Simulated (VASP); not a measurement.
NaGa3: single point with LDA

Crystal: NaGa3.

```xyz
4
Lattice="4.2456 0.0009 0.0235 0.0009 4.2683 -0.0636 0.0235 -0.0636 4.2995" Properties=species:S:1:pos:R:3 pbc="T T T"
Na    0.0305   -0.0544    4.2940
Ga    4.2449    2.1036    2.1844
Ga    2.1406   -0.0116    2.1908
Ga    2.1111    2.0499    4.2742
```

```yaml
Program: VASP 6.6.1
Task: single point
Functional: LDA
Potentials_or_basis: VASP PAW LDA potentials, release 64 (Na_pv, Ga_d)
Cutoff: 520 eV
k_mesh: 4 × 4 × 4
Occupations: methfessel-paxton, width 0.1 eV
Spin: no spin polarisation
```

```yaml
Pressure: -2.5 GPa
Largest_force: 0.168 eV/Å
Band_gap_on_the_k_mesh: zero (bands 23 and 24 overlap by 4.26 eV)
```

Forces in eV/Å, atoms in the order of the input:
```
Na  -0.070 -0.058  0.136
Ga  -0.007  0.026 -0.133
Ga  -0.015 -0.067 -0.102
Ga   0.092  0.099  0.100
```

Stress tensor (GPa, compression positive):
```
-2.95 -0.01 -0.37
-0.01 -2.31  0.95
-0.37  0.95 -2.26
```

Levels at points of the mesh, in eV from the Fermi level:
| k point | band 19 | band 20 | band 21 | band 22 | band 23 | band 24 | band 25 | band 26 | band 27 | band 28 |
| --- | --- | --- | --- | --- | --- | --- | --- | --- | --- | --- |
| (0.00, 0.00, 0.00) | -9.72 | -2.39 | -2.25 | -1.44 | -1.30 | -1.26 | 3.24 | 4.78 | 5.08 | 5.31 |
| (0.50, 0.00, 0.00) | -8.16 | -6.98 | -1.58 | -0.09 | 0.16 | 1.61 | 1.77 | 1.81 | 2.77 | 2.98 |
| (0.00, 0.50, 0.00) | -8.19 | -6.99 | -1.57 | -0.06 | 0.12 | 1.65 | 1.76 | 1.87 | 2.80 | 3.02 |
| (0.50, 0.50, 0.00) | -6.46 | -5.88 | -5.85 | -3.02 | 1.72 | 2.07 | 2.25 | 2.40 | 3.10 | 3.16 |
| (0.00, 0.00, 0.50) | -8.23 | -7.00 | -1.52 | -0.01 | 0.06 | 1.67 | 1.81 | 1.91 | 2.84 | 3.04 |
| (0.50, 0.00, 0.50) | -6.49 | -5.95 | -5.84 | -3.01 | 1.83 | 2.14 | 2.28 | 2.46 | 3.16 | 3.26 |
| (0.00, 0.50, 0.50) | -6.53 | -6.04 | -5.76 | -3.02 | 2.00 | 2.11 | 2.36 | 2.48 | 3.18 | 3.35 |
| (0.50, 0.50, 0.50) | -5.05 | -4.85 | -4.66 | -3.60 | -2.40 | -2.27 | -2.20 | 2.54 | 9.27 | 9.62 |

Wall time 47 s on 1 thread of Intel(R) Xeon(R) Platinum 8259CL CPU @ 2.50GHz (Skylake/Cascade Lake) (shared host), peak memory 0.19 GiB.

Caveat: the k points lie up to 0.37 Å⁻¹ apart, too coarse for converged energies and pressures of a metal.
